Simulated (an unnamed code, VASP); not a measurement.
## Co in VASP and in the unnamed code

File INCAR:

```
  PREC = Accurate
  ENCUT = 600
  EDIFF = 1E-6
  ISMEAR = -1
  SIGMA = 0.1
  LREAL = F
  LASPH = T
  NELM = 120
  ALGO = Normal
  ISIF = 2
  LWAVE = F
  LCHARG = F
  GGA = RE
  NBANDS = 10
  GGA_COMPAT = F
```

The input KPOINTS:

```
Automatic mesh
0
Gamma
  18 18 18
```

Contents of POSCAR:

```
Co
1.0
   -1.4446876410      1.4446876410      1.4446876410
    1.4446876410     -1.4446876410      1.4446876410
    1.4446876410      1.4446876410     -1.4446876410
Co
1
Direct
    0.0000000000      0.0000000000      0.0000000000
```

Input for the unnamed code:

```yaml
crystal:
  lattice:
    - [-1.444687641, 1.444687641, 1.444687641]
    - [1.444687641, -1.444687641, 1.444687641]
    - [1.444687641, 1.444687641, -1.444687641]
  atoms:
    - { symbol: Co, position: [0.0, 0.0, 0.0] }
hamiltonian:
  xc: revpbe
  pseudopotentials:
    kind: paw
    paw:
      Co: "pseudopotentials/Co.paw"
basis:
  ecutwfc: 420
  fft_grid_basis: typed
kpoints:
  mp_grid: { grid: [18, 18, 18], shift: [0, 0, 0] }
magnetization:
  spin_polarized: false
scf:
  occupations: { method: fermi_dirac, width: 0.1 }
  lower_state_search: "off"
output:
  stress: true
```

Alike in both runs: task single point; functional revPBE; k mesh 18 × 18 × 18; occupations fermi-dirac, width 0.1 eV; no spin polarisation.

|  | VASP | unnamed code |
| --- | --- | --- |
| version | VASP 6.6.1 | unnamed code |
| potentials or method | VASP PAW PBE potentials, release 64 (Co) | plane waves (420 eV) with PAW, scalar-relativistic |
| plane-wave cutoff (eV) | 600 | 420 |
| valence electrons in the cell | 9 | 17 |

|  | VASP | unnamed code | unnamed code less VASP |
| --- | --- | --- | --- |
| pressure (GPa) | -19.2 | -19.1 | +0.08 |

VASP's potentials were made for PBE, not for revPBE. VASP's potentials hold 9 valence electrons a cell and the unnamed code's 17, so a difference there can come from the potentials and not from the codes.

Time and hardware:

- unnamed code: 0.88 s of wall time on 2 threads of an Arm Neoverse V2.

Each run was timed once on a shared host, so it is rough. A time includes anything else that the run computed. The unnamed code was a development build. These times show the scale of the cost.
